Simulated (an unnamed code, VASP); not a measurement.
# One calculation of ZrSe2, two programs

File POSCAR:

```
ZrSe2
1.0
    3.7980000000      0.0000000000      0.0000000000
   -1.8990000000      3.2891644836      0.0000000000
    0.0000000000      0.0000000000      6.1920000000
Zr Se
1 2
Direct
    0.0000000000      0.0000000000      0.0000000000
    0.3333333333      0.6666666667      0.2500000000
    0.6666666667      0.3333333333      0.7500000000
```

INCAR.step1

```
SYSTEM = ZrSe2
  ALGO = Normal
  EDIFF = 1E-5
  ENCUT = 550
  GGA = PE
  GGA_COMPAT = .False.
  ISMEAR = 0
  LASPH = .True.
  LCHARG = .False.
  LREAL = .False.
  LWAVE = .True.
  NBANDS = 19
  NELM = 120
  PREC = Accurate
  SIGMA = 0.01
```

Contents of INCAR.step2:

```
SYSTEM = ZrSe2
  ALGO = Normal
  EDIFF = 1E-6
  ENCUT = 550
  GGA_COMPAT = .False.
  ISIF = 2
  ISMEAR = 0
  ISTART = 1
  LASPH = .True.
  LCHARG = .False.
  LMIXTAU = .True.
  LREAL = .False.
  LWAVE = .False.
  METAGGA = R2SCAN
  NBANDS = 19
  NELM = 120
  PREC = Accurate
  SIGMA = 0.01
```

Contents of KPOINTS:

```
k-points
0
Gamma
  6 6 3
  0 0 0
```

Input for the unnamed code:

```yaml
crystal:
  lattice:
    a: 3.798
    b: 3.798
    c: 6.192
    alpha: 90.0
    beta: 90.0
    gamma: 120.0
  space_group: 164
  atoms:
    - { symbol: Zr, position: [0.0, 0.0, 0.0] }
    - { symbol: Se, position: [0.3333333333333333, 0.6666666666666666, 0.25] }
kpoints:
  mp_grid:
    grid: [6, 6, 3]
hamiltonian:
  xc: r2scan
scf:
  n_extra_bands: 12
  occupations:
    method: fixed
output:
  dos:
    de: 0.1
    method:
      smearing:
        sigma: 0.15
    projected: true
```

Alike in both runs: task single point; functional r2SCAN; k mesh 6 × 6 × 3; no spin polarisation.

|  | VASP | unnamed code |
| --- | --- | --- |
| version | VASP 6.6.1 | unnamed code |
| potentials or method | VASP PAW PBE potentials, release 64 (Zr_sv, Se), cutoff 550 eV | plane waves, PAW |
| occupations | gaussian, width 0.01 eV | fixed |
| valence electrons in the cell | 24 | 44 |

```tsv
	VASP	unnamed code	unnamed code less VASP
gap on the k mesh at the Fermi level (eV)	0.75	0.75	0.000
```

VASP's potentials were made for PBE, not for r2SCAN. VASP's potentials hold 24 valence electrons a cell and the unnamed code's 44, so a difference there can come from the potentials and not from the codes.
